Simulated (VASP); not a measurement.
# Eu (Im-3m) in VASP: further runs

Runs on Eu. Level: PBE. Tasks: single point.

Everything below comes from runs of VASP 6.6.1. Logs are shortened: lines on timing, memory, paths and dates and some standing lists are left out, and cuts for length are marked.

### 1 The cell of the first run

It takes space group Im-3m (No. 229, cubic). The conventional cell has a = 4.325 Å, b = 4.325 Å, c = 4.325 Å, α = 90.00°, β = 90.00°, γ = 90.00°. Within 4.9 Å of Eu (site symmetry m-3m) lie 14 Eu at 3.75 to 4.32 Å.

### 2 Single point, PBE, collinear spin, ferromagnetic start (40.45 Å³/atom)

INCAR

```
SYSTEM = Eu
ALGO = Normal ; EDIFF = 1E-6
ENCUT = 520 ; GGA = PE
ISIF = 2 ; ISMEAR = -1
ISPIN = 2 ; LASPH = .True.
LCHARG = .False. ; LMAXMIX = 6
LORBIT = 11 ; LREAL = .False.
LWAVE = .False. ; MAGMOM = 7
NBANDS = 18 ; NELM = 150
PREC = Accurate ; SIGMA = 0.05
```

KPOINTS

```
k-points
0
Gamma
  14 14 14
  0 0 0
```

POSCAR

```
Eu
1.0
   -2.1624327475      2.1624327475      2.1624327475
    2.1624327475     -2.1624327475      2.1624327475
    2.1624327475      2.1624327475     -2.1624327475
Eu
1
Direct
    0.0000000000      0.0000000000      0.0000000000
```

Potentials or basis: VASP PAW PBE potentials, release 64 (Eu).

On the command line:

```console
$ cat potpaw_PBE.64/Eu/POTCAR > POTCAR
$ mpirun -np 1 vasp_std > vasp.out
```

OUTCAR:

```text
SYSTEM = Eu
   EDIFF = 1E-6
   ENCUT = 520
   GGA = PE
   ISIF = 2
   ISMEAR = -1
   ISPIN = 2
   LASPH = .True.
   LORBIT = 11
   LREAL = .False.
   NELM = 150
   PREC = Accurate

 ion  position               nearest neighbor table
   1  0.000  0.000  0.000-

  LATTYP: Found a body centered cubic cell.
 ALAT       =     4.3248654950

  Lattice vectors:

 A1 = (  -2.1624327475,   2.1624327475,   2.1624327475)
 A2 = (   2.1624327475,  -2.1624327475,   2.1624327475)
 A3 = (   2.1624327475,   2.1624327475,  -2.1624327475)

Analysis of symmetry for initial positions (statically):
=====================================================================
 Subroutine PRICEL returns:
 Original cell was already a primitive cell.

 Routine SETGRP: Setting up the symmetry group for a
 body centered cubic supercell.

 Subroutine GETGRP returns: Found 48 space group operations
 (whereof 48 operations were pure point group operations)
 out of a pool of 48 trial point group operations.

The static configuration has the point symmetry O_h .

Analysis of symmetry for dynamics (positions and initial velocities):
=====================================================================
 Subroutine PRICEL returns:
 Original cell was already a primitive cell.

 Routine SETGRP: Setting up the symmetry group for a
 body centered cubic supercell.

 Subroutine GETGRP returns: Found 48 space group operations
 (whereof 48 operations were pure point group operations)
 out of a pool of 48 trial point group operations.

The dynamic configuration has the point symmetry O_h .

Analysis of structural, dynamic, and magnetic symmetry:
=====================================================================
 Subroutine PRICEL returns:
 Original cell was already a primitive cell.

 Routine SETGRP: Setting up the symmetry group for a
 body centered cubic supercell.

 Subroutine GETGRP returns: Found 48 space group operations
 (whereof 48 operations were pure point group operations)
 out of a pool of 48 trial point group operations.

The overall configuration has the point symmetry O_h .

 Subroutine INISYM returns: Found 48 space group operations
 (whereof 48 operations are pure point group operations),
 and found     1 'primitive' translations

----------------------------------------------------------------------------------------

                                     Primitive cell

  volume of cell :      40.4471

  direct lattice vectors                    reciprocal lattice vectors
    -2.162432748  2.162432748  2.162432748     0.000000000  0.231221064  0.231221064
     2.162432748 -2.162432748  2.162432748     0.231221064  0.000000000  0.231221064
     2.162432748  2.162432748 -2.162432748     0.231221064  0.231221064  0.000000000

  length of vectors
     3.745443387  3.745443387  3.745443387     0.326995964  0.326995964  0.326995964

  position of ions in fractional coordinates (direct lattice)
     0.000000000  0.000000000  0.000000000

  ion indices of the primitive-cell ions
   primitive index   ion index
                 1           1

----------------------------------------------------------------------------------------

 KPOINTS: k-points

Automatic generation of k-mesh.
 Grid dimensions read from file:
 generate k-points for:   14   14   14

 Generating k-lattice:

  Cartesian coordinates                     Fractional coordinates (reciprocal lattice)
     0.000000000  0.016515790  0.016515790     0.071428571  0.000000000  0.000000000
     0.016515790  0.000000000  0.016515790     0.000000000  0.071428571  0.000000000
     0.016515790  0.016515790  0.000000000     0.000000000  0.000000000  0.071428571

  Length of vectors
     0.023356855  0.023356855  0.023356855

  Shift w.r.t. Gamma in fractional coordinates (k-lattice)
     0.000000000  0.000000000  0.000000000

 Subroutine IBZKPT returns following result:
 ===========================================

 Found    104 irreducible k-points:

 Following reciprocal coordinates:
            Coordinates               Weight
  0.000000  0.000000  0.000000      1.000000
  0.071429  0.000000  0.000000     12.000000
  0.142857  0.000000  0.000000     12.000000
  0.214286  0.000000  0.000000     12.000000
  0.285714  0.000000  0.000000     12.000000
  0.357143  0.000000  0.000000     12.000000
[... 16 lines left out ...]
  0.285714  0.285714  0.000000     24.000000
  0.357143  0.285714 -0.000000     24.000000
 [... further k-points ...]
   k-points           NKPTS =    104   k-points in BZ     NKDIM =    104   number of bands    NBANDS=     18
   number of dos      NEDOS =    301   number of ions     NIONS =      1
   total plane-waves  NPLWV =  21952
   dimension x,y,z NGX =    28 NGY =   28 NGZ =   28
   dimension x,y,z NGXF=    56 NGYF=   56 NGZF=   56
   ions per type =               1
   NGX,Y,Z   is equivalent  to a cutoff of  12.43, 12.43, 12.43 a.u.
   NGXF,Y,Z  is equivalent  to a cutoff of  24.86, 24.86, 24.86 a.u.
 SYSTEM =  Eu
   PREC   = accura    normal or accurate (medium, high low for compatibility)
   ISTART =      0    job   : 0-new  1-cont  2-samecut
   ICHARG =      2    charge: 1-file 2-atom 10-const
   ISPIN  =      2    spin polarized calculation?
   LNONCOLLINEAR =      F non collinear calculations
   LSORBIT =      F    spin-orbit coupling
   LASPH  =      T    aspherical Exc in radial PAW
   ENCUT  =  520.0 eV  38.22 Ry    6.18 a.u.   6.96  6.96  6.96*2*pi/ulx,y,z
   NELM   =    150;   NELMIN=  2; NELMDL= -5     # of ELM steps
   EDIFF  = 0.1E-05   stopping-criterion for ELM
   LREAL  =      F    real-space projection
   EDIFFG = 0.1E-04   stopping-criterion for IOM
   NSW    =      0    number of steps for IOM
   IBRION =     -1    ionic relax: 0-MD 1-quasi-New 2-CG
   NFREE  =      0    steps in history (QN), initial steepest desc. (CG)
   ISIF   =      2    stress and relaxation
   ISYM   =      2    0-nonsym 1-usesym 2-fastsym
   POTIM  = 0.5000    time-step for ionic-motion
   TEBEG  =    0.0;   TEEND  =   0.0 temperature during run
   PSTRESS=    0.0 pullay stress
   NELECT =      17.0000    total number of electrons
   NUPDOWN=      -1.0000    fix difference up-down
   EMIN   =  10.00;   EMAX   =-10.00  energy-range for DOS
   EFERMI =   0.00;   METHOD = LEGACY
   ISMEAR =    -1;   SIGMA  =   0.05  broadening in eV -4-tet -1-fermi 0-gaus
   EFERMI_NEDOS =   21; number of points for ismear=-14 and -15
   IALGO  =     38    algorithm
   IMIX   =      4    mixing-type and parameters
     AMIX     =   0.40;   BMIX     =  1.00
     AMIX_MAG =   1.60;   BMIX_MAG =  1.00
  volume/ion in A,a.u.               =      40.45       272.95
  Fermi-wavevector in a.u.,A,eV,Ry     =   1.226296  2.317363 20.460456  1.503801
  Thomas-Fermi vector in A             =   2.361302
   LORBIT       =     11    0 simple, 1 ext, 2 COOP (PROOUT), +10 PAW based schemes
   GGA     = PE    functional components
   LHFCALC =     F    Hartree Fock is set to
   AEXX    =    0.0000 exact exchange contribution
   IVDW    =     0    specifies the selected vdW correction
   LEPSILON=     F    determine dielectric tensor
   LRPA    =     F    only Hartree local field effects (RPA)
 spin polarized calculation
  energy-cutoff  :      520.00
  volume of cell :       40.45
 maximum number of plane-waves:      1112
   NGX = 13   NGY = 13   NGZ = 13

 number of electron      17.0000003 magnetization       7.2353573

 Free energy of the ion-electron system (eV)
  ---------------------------------------------------
  ext. energy  EPLUGINS =         0.00000000
  ---------------------------------------------------
  free energy    TOTEN  =       -11.44241427 eV

  energy without entropy =      -11.43002202  energy(sigma->0) =      -11.43621815

 E-fermi :   2.2561     XC(G=0):  -8.9893

 val. band max:        2.2515720240   @ k =   0.3571   0.1429   0.1429
 cond. band min:       2.2763246751   @ k =   0.2857   0.2857   0.0000
 fundamental gap:      0.0247526511
 Fermi energy:         2.2561377776

 spin component 1

 k-point     1 :       0.0000    0.0000    0.0000
  band No.  band energies     occupation
      1     -39.3590      1.00000
      2     -17.8806      1.00000
      3     -17.8806      1.00000
      4     -17.8806      1.00000
      5      -2.1639      1.00000
      6       1.7191      0.99998
[... 10 lines left out ...]
     17       5.9040      0.00000
     18      11.9322      0.00000

 k-point     2 :       0.0714    0.0000    0.0000
  band No.  band energies     occupation
      1     -39.3570      1.00000
      2     -17.9070      1.00000
      3     -17.8888      1.00000
      4     -17.8807      1.00000
      5      -2.0401      1.00000
      6       1.7175      0.99998
[... 10 lines left out ...]
     17       5.9097      0.00000
     18      12.0528      0.00000
[... 442 lines left out ...]
 k-point    24 :       0.3571    0.2857   -0.0000
  band No.  band energies     occupation
      1     -39.3125      1.00000
      2     -18.2647      1.00000
      3     -18.1877      1.00000
      4     -17.9430      1.00000
      5       1.4720      1.00000
      6       1.7177      0.99998
[... 10 lines left out ...]
     17       7.9700      0.00000
     18       9.6979      0.00000

 [... further k-points ...]

 spin component 2

 k-point     1 :       0.0000    0.0000    0.0000
  band No.  band energies     occupation
      1     -36.2467      1.00000
      2     -15.5595      1.00000
      3     -15.5595      1.00000
      4     -15.5595      1.00000
      5      -1.4120      1.00000
      6       5.1055      0.00000
[... 10 lines left out ...]
     17       7.0007      0.00000
     18      12.9918      0.00000

 k-point     2 :       0.0714    0.0000    0.0000
  band No.  band energies     occupation
      1     -36.2440      1.00000
      2     -15.5932      1.00000
      3     -15.5697      1.00000
      4     -15.5597      1.00000
      5      -1.2820      1.00000
      6       4.9704      0.00000
[... 10 lines left out ...]
     17       7.0794      0.00000
     18      13.1658      0.00000
[... 442 lines left out ...]
 k-point    24 :       0.3571    0.2857   -0.0000
  band No.  band energies     occupation
      1     -36.1864      1.00000
      2     -16.0395      1.00000
      3     -15.9430      1.00000
      4     -15.6375      1.00000
      5       2.4899      0.00924
      6       3.1874      0.00000
[... 10 lines left out ...]
     17       9.3197      0.00000
     18      11.0376      0.00000

 [... further k-points ...]
[... 5 lines left out ...]
  --------------------------------------------------------------------------------------
  -------------------------------------------------------------------------------------
  Total        0.0961385      0.0961385      0.0961385     -0.0000000     -0.0000000      0.0000000
  in kB        3.8082019      3.8082019      3.8082019     -0.0000000     -0.0000000      0.0000000
  external PRESSURE =       3.8082019 kB  Pullay stress =       0.0000000 kB

 VOLUME and BASIS-vectors are now :
 -----------------------------------------------------------------------------
  energy-cutoff  :      520.00
  volume of cell :       40.45
      direct lattice vectors                 reciprocal lattice vectors
    -2.162432748  2.162432748  2.162432748     0.000000000  0.231221064  0.231221064
     2.162432748 -2.162432748  2.162432748     0.231221064  0.000000000  0.231221064
     2.162432748  2.162432748 -2.162432748     0.231221064  0.231221064  0.000000000

 POSITION                                       TOTAL-FORCE (eV/Angst)
 -----------------------------------------------------------------------------------
      0.00000      0.00000      0.00000         0.000000     -0.000000      0.000000
 -----------------------------------------------------------------------------------
    total drift:                               -0.000000     -0.000000      0.000000

  FREE ENERGIE OF THE ION-ELECTRON SYSTEM (eV)
  ---------------------------------------------------
  free  energy   TOTEN  =       -11.4424142729 eV

  energy  without entropy=      -11.4300220181  energy(sigma->0) =      -11.43621815

 total charge

# of ion       s       p       d       f       tot
--------------------------------------------------
    1        2.087   5.708   0.311   6.632  14.739

 magnetization (x)

# of ion       s       p       d       f       tot
--------------------------------------------------
    1       -0.003  -0.095   0.125   6.629   6.657
```

Wall time 2 min (1 thread of AMD EPYC 9R45 (Zen 5), shared host); peak memory 0.24 GiB.

Results:

- Free energy: -11.4424 eV
- Pressure: 0.4 GPa
- Net moment: 7.24 μB per cell
- Site moments: Eu +6.66 μB
- Valence electrons inside the program's atomic spheres: Eu 14.74

Caveat: spin-orbit coupling is left out, which moves the levels of the heavy elements; semilocal functionals describe open f shells poorly, which spoils levels, moments and volumes.

### 3 Single point, PBE, collinear spin, ferromagnetic start (41.29 Å³/atom)

This run uses another cell than the first one, of 41.29 Å³/atom.

INCAR

```
  PREC = Accurate
  ENCUT = 520
  EDIFF = 1E-7
  ISMEAR = -1
  SIGMA = 0.05
  LREAL = F
  LASPH = T
  NELM = 150
  ALGO = Normal
  ISIF = 2
  LWAVE = F
  LCHARG = F
  ISPIN = 2
  MAGMOM = 7
  LORBIT = 11
  LMAXMIX = 6
  GGA = PE
  NBANDS = 18
```

KPOINTS

```
regular mesh
0
Gamma
  14 14 14
```

POSCAR

```
Eu
1.0
   -2.1773465481      2.1773465481      2.1773465481
    2.1773465481     -2.1773465481      2.1773465481
    2.1773465481      2.1773465481     -2.1773465481
Eu
1
Direct
    0.0000000000      0.0000000000      0.0000000000
```

Potentials or basis: VASP PAW PBE potentials, release 64 (Eu).

On the command line:

```console
$ cat potpaw_PBE.64/Eu/POTCAR > POTCAR
$ mpirun -np 1 vasp_std > vasp.out
```

Run time: 2.1 min. Hardware: 1 thread of AMD EPYC 9R45 (Zen 5), shared host; peak memory 0.25 GiB.

Results (log left out):

- Free energy: -11.4438 eV
- Pressure: 0.0 GPa
- Net moment: 7.25 μB per cell
- Site moments: Eu +6.66 μB
- Valence electrons inside the program's atomic spheres: Eu 14.73

Levels at points of the mesh, in eV from the Fermi level:
Spin up:
| k point | band 9 | band 10 | band 11 | band 12 | band 13 | band 14 | band 15 | band 16 |
| --- | --- | --- | --- | --- | --- | --- | --- | --- |
| (0.00, 0.00, 0.00) | -0.37 | -0.37 | -0.37 | -0.33 | 1.83 | 1.83 | 1.83 | 3.59 |
| (0.50, 0.00, 0.00) | -0.39 | -0.38 | -0.37 | -0.35 | 0.41 | 0.90 | 3.50 | 4.23 |
| (0.50, 0.50, 0.50) | -0.49 | -0.49 | -0.32 | -0.32 | -0.32 | 5.15 | 5.15 | 5.15 |
Spin down:
```tsv
k point	band 3	band 4	band 5	band 6	band 7	band 8
(0.00, 0.00, 0.00)	-17.85	-17.85	-3.65	2.82	2.82	2.82
(0.50, 0.00, 0.00)	-18.04	-17.85	-0.98	1.29	1.62	3.89
(0.50, 0.50, 0.50)	-18.26	-18.26	-0.38	-0.38	3.96	3.96
```

Caveat: spin-orbit coupling is left out, which moves the levels of the heavy elements; semilocal functionals describe open f shells poorly, which spoils levels, moments and volumes. The state reached can hang on the start; a lower one may exist.

[end of part 1 of 2]
